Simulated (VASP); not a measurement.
Set up this calculation in VASP 6.6.1, as the native input.

```yaml
Task: single point
Functional: PBE
Potentials_or_basis: VASP PAW PBE potentials, release 64 (Pb_d, O, S)
Cutoff: 520 eV
k_mesh: 12 × 12 × 1
Occupations: fermi-dirac, width 0.02 eV
Spin: no spin polarisation
Dipole_correction: yes
Further_INCAR_settings: ALGO = Normal; EDIFF = 1e-06; NBANDS = 20
```

The structure of PbSO lies in POSCAR:

```
PbSO
1.0
    3.6008601086      0.0000000000      0.0000000000
   -1.8004300543      3.1184363295      0.0000000000
    0.0000000000      0.0000000000     29.3658943288
Pb O S
1 1 1
Direct
    0.0000000000      0.0000000000      0.3136998290
    0.3333333333      0.6666666667      0.3459465917
    0.6666666667      0.3333333333      0.2597875219
```

The input as run:

INCAR

```
ALGO     = Normal         # electronic algorithm
DIPOL    = 0.5 0.5 0.306
EDIFF    = 1E-6           # SCF threshold, eV
ENCUT    = 520            # plane-wave cutoff, eV
GGA      = PE             # functional
IDIPOL   = 3            
ISIF     = 2              # what is computed and relaxed
ISMEAR   = -1             # smearing method
LASPH    = True           # aspherical terms in the spheres
LCHARG   = False          # write CHGCAR
LDIPOL   = True         
LREAL    = False          # projectors in reciprocal space
LWAVE    = False          # write WAVECAR
NBANDS   = 20             # bands
NELM     = 100            # most SCF steps
PREC     = Accurate       # precision mode
SIGMA    = 0.02           # smearing width, eV
```

KPOINTS

```
k-points
0
Gamma
  12 12 1
```

Potentials or basis: VASP PAW PBE potentials, release 64 (Pb_d, O, S).

The run is started by

```bash
$ cat potpaw_PBE.64/Pb_d/POTCAR potpaw_PBE.64/O/POTCAR potpaw_PBE.64/S/POTCAR > POTCAR
$ mpirun -np 1 vasp_std > vasp.out
```

It gave:

```json
{"Largest force": "0.347 eV/Å", "Band gap on the k mesh": "0.23 eV"}
```

Caveat: spin-orbit coupling is left out, which moves the levels of the heavy elements.

Run time: 5 min on 1 thread of AMD EPYC 7R43 64-Core Processor (Zen 3) (shared host), peak memory 0.43 GiB.
